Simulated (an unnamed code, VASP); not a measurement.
**Al27O: VASP beside the unnamed code**

```
Al O
1.0
     0.00000    6.06243   -6.06243
    -6.06243    0.00000   -6.06243
    -6.06243    6.06243    0.00000
Al O
27 1
Direct
  0.65956 0.67102 0.99924
  0.31825 0.68928 0.99627
  0.67772 0.32964 0.99629
  0.99158 0.67122 0.99925
  0.31830 0.32949 0.99622
  0.65956 0.00348 0.99923
  0.98999 0.33775 0.00425
  0.32666 0.00113 0.00440
  0.98997 0.00133 0.00423
  0.65691 0.66991 0.33663
  0.32035 0.67119 0.33803
  0.65970 0.33258 0.33757
  0.99178 0.67118 0.33774
  0.31813 0.32962 0.35595
  0.65978 0.00345 0.33754
  0.99169 0.33263 0.33776
  0.32031 0.00384 0.33806
  0.99048 0.00215 0.33850
  0.65973 0.67091 0.67013
  0.32023 0.67125 0.67070
  0.65964 0.33258 0.67013
  0.99033 0.67207 0.66869
  0.32662 0.33771 0.66784
  0.66112 0.00188 0.66840
  0.98990 0.33769 0.66797
  0.32662 0.00117 0.66786
  0.99025 0.00221 0.66870
  0.40786 0.41958 0.08626
```

Alike in both runs: functional PBE; k mesh 3 × 3 × 3; occupations gaussian, width 0.1 eV; no spin polarisation.

The unnamed code relaxed the structure, and its values are those at the end. VASP's run is a single point on that final structure, the one shown.

|  | VASP | unnamed code |
| --- | --- | --- |
| version | VASP 6.6.1 | unnamed code |
| potentials or method | VASP PAW PBE potentials, release 64 (Al, O) | scalar-relativistic, plane waves, PAW |
| plane-wave cutoff (eV) | 520 | 420 |
| valence electrons in the cell | 87 | 87 |

|  | VASP | unnamed code | unnamed code less VASP |
| --- | --- | --- | --- |
| gap on the k mesh at the Fermi level (eV) | none | none | - |
| rms of the force components (eV/Å) | 0.005 | 0.005 | +0.0002 |

A gap of «none» marks a metal or a gap that the smearing closes.

Run times:

|  | VASP | unnamed code |
| --- | --- | --- |
| wall time | not given | 113 s |
| run on | 1 core | 4 threads |
| processor | Intel Xeon 6975P-C (Granite Rapids) | AMD EPYC 9R14 (Zen 4) |
| launch command | `mpirun -np 1 vasp_std > vasp.out` | `dft run input.yaml --threads 4 --pin off --max-ram 8192MiB --backend cpu --events-out ev --progress --plain --runs-dir out` |

Each time is that of a single run on a host shared with other jobs, which can slow it. The unnamed code's time covers its whole relaxation, of 14 steps. The unnamed code was a development build.
